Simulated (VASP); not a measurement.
# Se in VASP: notebook

Runs on Se. Level: LDA. Tasks: single point.

Program: VASP 6.6.1. These are calculated values, not measurements. Logs are shortened: lines on timing, memory, paths and dates and some standing lists are left out, and cuts for length are marked.

## Step 1: The cell of the first run

The structure is tetragonal, space group P4/mmm (No. 123). The conventional cell has a = 2.783 Å, b = 2.783 Å, c = 2.867 Å, α = 90.00°, β = 90.00°, γ = 90.00°. Se (site symmetry 4/mmm) has 6 Se at 2.78 to 2.87 Å within 3.7 Å.

## Step 2: Single point, LDA

INCAR

```
SYSTEM = Se
ALGO = Normal
EDIFF = 1E-6
ENCUT = 500
GGA_COMPAT = .FALSE.
ISIF = 2
ISMEAR = -1
LASPH = .TRUE.
LCHARG = .TRUE.
LELF = .TRUE.
LREAL = .FALSE.
LVHAR = .TRUE.
LWAVE = .FALSE.
NBANDS = 9
NELM = 120
PREC = Accurate
SIGMA = 0.02
```

KPOINTS

```
k-points
0
G
  15 15 15
  0 0 0
```

POSCAR

```
Se
1.0
    2.7828720686      0.0000000000      0.0000000000
    0.0000000000      2.7828720686      0.0000000000
    0.0000000000      0.0000000000      2.8667742804
Se
1
Direct
    0.0000000000      0.0000000000      0.0000000000
```

Potentials or basis: VASP PAW LDA potentials, release 64 (Se).

Launch:

```sh
$ cat potpaw_LDA.64/Se/POTCAR > POTCAR
$ mpirun -np 1 vasp_std > vasp.out
```

OUTCAR:

```text
SYSTEM = Se
   EDIFF = 1E-6
   ENCUT = 500
   ISIF = 2
   ISMEAR = -1
   LASPH = .TRUE.
   LREAL = .FALSE.
   NELM = 120
   PREC = Accurate

 ion  position               nearest neighbor table
   1  0.000  0.000  0.000-

  LATTYP: Found a simple tetragonal cell.
 ALAT       =     2.7828720686
 C/A-ratio  =     1.0301495037

  Lattice vectors:

 A1 = (   2.7828720686,   0.0000000000,   0.0000000000)
 A2 = (   0.0000000000,   2.7828720686,   0.0000000000)
 A3 = (   0.0000000000,   0.0000000000,   2.8667742804)

Analysis of symmetry for initial positions (statically):
=====================================================================
 Subroutine PRICEL returns:
 Original cell was already a primitive cell.

 Routine SETGRP: Setting up the symmetry group for a
 simple tetragonal supercell.

 Subroutine GETGRP returns: Found 16 space group operations
 (whereof 16 operations were pure point group operations)
 out of a pool of 16 trial point group operations.

The static configuration has the point symmetry D_4h.

Analysis of symmetry for dynamics (positions and initial velocities):
=====================================================================
 Subroutine PRICEL returns:
 Original cell was already a primitive cell.

 Routine SETGRP: Setting up the symmetry group for a
 simple tetragonal supercell.

 Subroutine GETGRP returns: Found 16 space group operations
 (whereof 16 operations were pure point group operations)
 out of a pool of 16 trial point group operations.

The dynamic configuration has the point symmetry D_4h.

 Subroutine INISYM returns: Found 16 space group operations
 (whereof 16 operations are pure point group operations),
 and found     1 'primitive' translations

----------------------------------------------------------------------------------------

                                     Primitive cell

  volume of cell :      22.2014

  direct lattice vectors                    reciprocal lattice vectors
     2.782872069  0.000000000  0.000000000     0.359340989  0.000000000  0.000000000
     0.000000000  2.782872069  0.000000000     0.000000000  0.359340989  0.000000000
     0.000000000  0.000000000  2.866774280     0.000000000  0.000000000  0.348824115

  length of vectors
     2.782872069  2.782872069  2.866774280     0.359340989  0.359340989  0.348824115

  position of ions in fractional coordinates (direct lattice)
     0.000000000  0.000000000  0.000000000

  ion indices of the primitive-cell ions
   primitive index   ion index
[... 75 lines left out ...]
   EDIFFG = 0.1E-04   stopping-criterion for IOM
   NSW    =      0    number of steps for IOM
   IBRION =     -1    ionic relax: 0-MD 1-quasi-New 2-CG
   NFREE  =      0    steps in history (QN), initial steepest desc. (CG)
   ISIF   =      2    stress and relaxation
   ISYM   =      2    0-nonsym 1-usesym 2-fastsym
   POTIM  = 0.5000    time-step for ionic-motion
   TEBEG  =    0.0;   TEEND  =   0.0 temperature during run
   PSTRESS=    0.0 pullay stress
   NELECT =       6.0000    total number of electrons
   NUPDOWN=      -1.0000    fix difference up-down
   EMIN   =  10.00;   EMAX   =-10.00  energy-range for DOS
   EFERMI =   0.00;   METHOD = LEGACY
   ISMEAR =    -1;   SIGMA  =   0.02  broadening in eV -4-tet -1-fermi 0-gaus
   EFERMI_NEDOS =   21; number of points for ismear=-14 and -15
   IALGO  =     38    algorithm
   IMIX   =      4    mixing-type and parameters
     AMIX     =   0.40;   BMIX     =  1.00
     AMIX_MAG =   1.60;   BMIX_MAG =  1.00
  volume/ion in A,a.u.               =      22.20       149.82
  Fermi-wavevector in a.u.,A,eV,Ry     =   1.058438  2.000157 15.242472  1.120290
  Thomas-Fermi vector in A             =   2.193747
   LORBIT       =      0    0 simple, 1 ext, 2 COOP (PROOUT), +10 PAW based schemes
   GGA     = CA    functional components
   LHFCALC =     F    Hartree Fock is set to
   AEXX    =    0.0000 exact exchange contribution
   IVDW    =     0    specifies the selected vdW correction
   LEPSILON=     F    determine dielectric tensor
   LRPA    =     F    only Hartree local field effects (RPA)
 non-spin polarized calculation
  energy-cutoff  :      500.00
  volume of cell :       22.20
 maximum number of plane-waves:       576
   NGX = 11   NGY = 11   NGZ = 11

 number of electron       6.0000002 magnetization

 Free energy of the ion-electron system (eV)
  ---------------------------------------------------
  ext. energy  EPLUGINS =         0.00000000
  ---------------------------------------------------
  free energy    TOTEN  =        -4.07170333 eV

  energy without entropy =       -4.07125727  energy(sigma->0) =       -4.07148030

 E-fermi :   4.9114     XC(G=0): -10.2365

 val. band max:        4.9030460628   @ k =   0.1333   0.1333   0.2000
 cond. band min:       4.9572707395   @ k =   0.3333   0.2000   0.3333
 fundamental gap:      0.0542246766
 Fermi energy:         4.9114204769

 k-point     1 :       0.0000    0.0000    0.0000
  band No.  band energies     occupation
      1     -11.2620      2.00000
      2       5.8362      0.00000
      3       6.5972      0.00000
      4       6.5972      0.00000
      5      12.1664      0.00000
      6      12.8796      0.00000
      7      13.0645      0.00000
      8      27.0864      0.00000
      9      27.0970      0.00000
[... 265 lines left out ...]
 k-point    24 :       0.3333    0.2000    0.0000
  band No.  band energies     occupation
      1      -9.2035      2.00000
      2       0.0977      2.00000
      3       3.8826      2.00000
      4       7.3622      0.00000
      5      13.6812      0.00000
      6      15.0457      0.00000
      7      19.8874      0.00000
      8      20.0591      0.00000
      9      21.3224      0.00000

 [... further k-points ...]

------------------------ aborting loop because EDIFF is reached ----------------------------------------

  FORCE on cell =-STRESS in cart. coord.  units (eV):
  Direction    XX          YY          ZZ          XY          YZ          ZX
  --------------------------------------------------------------------------------------
  -------------------------------------------------------------------------------------
  Total       -0.3475349     -0.3475349     -0.7196529      0.0000000      0.0000000      0.0000000
  in kB      -25.0800857    -25.0800857    -51.9342314      0.0000000      0.0000000      0.0000000
  external PRESSURE =     -34.0314676 kB  Pullay stress =       0.0000000 kB

 VOLUME and BASIS-vectors are now :
 -----------------------------------------------------------------------------
  energy-cutoff  :      500.00
  volume of cell :       22.20
      direct lattice vectors                 reciprocal lattice vectors
     2.782872069  0.000000000  0.000000000     0.359340989  0.000000000  0.000000000
     0.000000000  2.782872069  0.000000000     0.000000000  0.359340989  0.000000000
     0.000000000  0.000000000  2.866774280     0.000000000  0.000000000  0.348824115

 POSITION                                       TOTAL-FORCE (eV/Angst)
 -----------------------------------------------------------------------------------
      0.00000      0.00000      0.00000         0.000000      0.000000      0.000000
 -----------------------------------------------------------------------------------
    total drift:                               -0.000000     -0.000000      0.000000

  FREE ENERGIE OF THE ION-ELECTRON SYSTEM (eV)
  ---------------------------------------------------
  free  energy   TOTEN  =        -4.0717033327 eV

  energy  without entropy=       -4.0712572730  energy(sigma->0) =       -4.07148030
```

OSZICAR:

```text
N       E                     dE             d eps       ncg     rms          rms(c)
DAV:   1     0.874937041869E+01    0.87494E+01   -0.27414E+03  5216   0.544E+02
DAV:   2    -0.377532526263E+01   -0.12525E+02   -0.12035E+02  7055   0.761E+01
DAV:   3    -0.407286298143E+01   -0.29754E+00   -0.29631E+00  6162   0.109E+01
DAV:   4    -0.407350207207E+01   -0.63909E-03   -0.63906E-03  7334   0.586E-01
DAV:   5    -0.407350265354E+01   -0.58147E-06   -0.58109E-06  6273   0.145E-02    0.401E+00
DAV:   6    -0.407227789613E+01    0.12248E-02   -0.77308E-04  6133   0.156E-01    0.239E+00
DAV:   7    -0.407171693201E+01    0.56096E-03   -0.13000E-03  5565   0.212E-01    0.448E-02
DAV:   8    -0.407170271672E+01    0.14215E-04   -0.70074E-05  5728   0.436E-02    0.847E-03
DAV:   9    -0.407170333270E+01   -0.61598E-06   -0.14735E-06  6037   0.786E-03
   1 F= -.40717033E+01 E0= -.40714803E+01  d E =-.446060E-03
```

Wall time 17 s (1 thread of Intel Xeon 8481C, shared host); peak memory 0.16 GiB.

Results:

```
Free energy            : -4.0717 eV
Pressure               : -3.4 GPa
Band gap on the k mesh : zero (bands 3 and 4 overlap by 5.96 eV)
```

Stress tensor (GPa, compression positive):
```
-2.51  0.00  0.00
 0.00 -2.51  0.00
 0.00  0.00 -5.19
```

Caveat: the cell stands under tension.

(Part 1 of 2 ends here.)

The gap in the log of VASP goes by the Fermi energy; the results here count the filled bands.